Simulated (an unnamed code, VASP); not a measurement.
## NiO2 in VASP and in the unnamed code

File INCAR:

```
SYSTEM = NiO2
  PREC = Accurate
  ENCUT = 700
  EDIFF = 1E-6
  ISMEAR = -1
  SIGMA = 0.1
  LREAL = .FALSE.
  LASPH = .TRUE.
  NELM = 200
  ALGO = Normal
  ISIF = 2
  LWAVE = .FALSE.
  LCHARG = .FALSE.
  ISPIN = 2
  MAGMOM = 1 0 0
  LORBIT = 11
  LMAXMIX = 4
  LDAU = .TRUE.
  LDAUTYPE = 2
  LDAUL = 2 -1
  LDAUU = 5 0
  LDAUJ = 0 0
  LDAUPRINT = 1
  GGA = CA
  NBANDS = 26
  GGA_COMPAT = .FALSE.
```

Contents of KPOINTS:

```
regular mesh
0
G
  7 7 7
  0 0 0
```

The input POSCAR:

```
NiO2
1.0
    1.4021290000      0.8095195556      6.9742946667
   -1.4021290000      0.8095195556      6.9742946667
    0.0000000000     -1.6190391112      6.9742946667
Ni O
1 2
Direct
    0.0000000000      0.0000000000      0.0000000000
    0.6212106667      0.6212106667      0.6212106667
    0.3787893333      0.3787893333      0.3787893333
```

Input for the unnamed code:

```yaml
crystal:
  lattice:
    a: 2.804258
    b: 2.804258
    c: 20.922884
    alpha: 90.0
    beta: 90.0
    gamma: 120.0
  space_group: 166
  atoms:
    - { symbol: Ni, position: [0.0, 0.0, 0.0] }
    - { symbol: O, position: [0.6666666666666666, 0.3333333333333333, 0.954544] }
  reduce_to_primitive: true
basis:
  ecutwfc: 517.016338673772
kpoints:
  mp_grid:
    grid: [7, 7, 7]
hamiltonian:
  xc: lda
  hubbard:
    - { species: Ni, l: d, u_eff: 5.0 }
magnetization:
  spin_polarized: true
  per_species:
    Ni: 1.0
scf:
  occupations:
    method: fermi_dirac
    width: 0.1
output:
  forces: true
  stress: true
```

Alike in both runs: task single point; functional LDA; k mesh 7 × 7 × 7; occupations fermi-dirac, width 0.1 eV; collinear spin; Hubbard terms Ni d U = 5.0 eV.

|  | VASP | unnamed code |
| --- | --- | --- |
| version | VASP 6.6.1 | unnamed code |
| potentials or method | VASP PAW LDA potentials, release 64 (Ni_sv_GW, O), cutoff 700 eV | plane waves, PAW |
| valence electrons in the cell | 30 | 30 |

|  | VASP | unnamed code | unnamed code less VASP |
| --- | --- | --- | --- |
| pressure (GPa) | -8.6 | -7.5 | +1.05 |
| traceless stress, the component that is largest in VASP (GPa) | 2.35 | 2.34 | -0.010 |
| rms of the force components (eV/Å) | 0.411 | 0.377 | -0.0338 |
| net moment per atom (μB) | 0.00 | 0.00 | 0.000 |

LDA's correlation is that of Perdew and Zunger in VASP and of Perdew and Wang (1992) in the unnamed code. The programs project onto different local orbitals, so the same U acts differently, and such runs can settle in different states. Atom by atom the forces differ by 0.034 eV/Å (rms over components). The unnamed code's warnings: seeded moment not kept.
